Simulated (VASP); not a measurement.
Write the native input for VASP 6.6.1 that does the following.

- Task: single point
- Functional: LDA
- Potentials or basis: VASP PAW LDA potentials, release 64 (Zr_sv, As)
- Cutoff: 400 eV
- k mesh: 2 × 2 × 2
- Occupations: gaussian, width 0.1 eV
- Spin: no spin polarisation
- Dipole correction: no
- Further INCAR settings: ALGO = Normal; EDIFF = 1e-06; NBANDS = 99

The structure of Zr7As16 (a cell with a defect) lies in POSCAR:

```
Zr7As16
1.0
    6.8585007500      0.0000000000      0.0000000000
    0.0000000000      9.1033210200      0.0000000000
    0.0000000000      0.0000000000      7.4403791400
Zr As
7 16
Direct
    0.2321080157      0.8354162160      0.1242665169
    0.7736345294      0.1627361044      0.3730850200
    0.7296825039      0.6592899434     -0.3757312561
    0.2711247061      0.3395381744      0.3728613754
    0.2220117859      0.8451412384      0.6242734292
    0.7736279682      0.1627456614      0.8754854931
    0.2711236854      0.3395494889      0.8757204273
    0.0836971550      0.1483163119      0.1242856019
    0.9152850206      0.8499600292      0.3774045579
    0.5837740850      0.3401624521      0.1242929940
    0.4048136905      0.6525883232      0.3823920726
    0.1137172727      0.5442386344      0.1242870803
    0.8752558640      0.4614267684      0.3653449574
    0.6281240109      0.9426406013      0.1242899028
    0.3849363143      0.0439615388      0.3719904521
    0.0821310692      0.1570079751      0.6243013847
    0.9152981430      0.8499758476      0.8711245594
    0.5827540370      0.3515139138      0.6242800148
    0.4048021720      0.6525987590      0.8661400016
    0.1304674349      0.5441935958      0.6242870037
    0.8752526563      0.4614419277      0.8832177603
    0.6279799561      0.9564045891      0.6242903638
    0.3849112359      0.0439688987      0.8765343643
```

One way to write it, as run:

INCAR

```
  ALGO = Normal
  EDIFF = 1E-6
  ENCUT = 400
  GGA_COMPAT = False
  ISIF = 2
  ISMEAR = 0
  LASPH = True
  LCHARG = False
  LREAL = False
  LWAVE = False
  NBANDS = 99
  NELM = 120
  PREC = Accurate
  SIGMA = 0.1
```

KPOINTS

```
k-points
0
Gamma
  2 2 2
```

Potentials or basis: VASP PAW LDA potentials, release 64 (Zr_sv, As).

Command:

```sh
$ cat potpaw_LDA.64/Zr_sv/POTCAR potpaw_LDA.64/As/POTCAR > POTCAR
$ mpirun -np 1 vasp_std > vasp.out
```

It gave:

The pressure is -7.3 GPa, the largest force is 0.034 eV/Å and the band gap on the k mesh is zero (bands 82 and 83 overlap by 0.61 eV).

Caveat: the k points lie up to 0.46 Å⁻¹ apart, too coarse for converged energies and pressures of a metal.

Run time: 9.3 min on 1 thread of Oxide Virtual Turin-like Processor, on a shared host, peak memory 0.35 GiB.
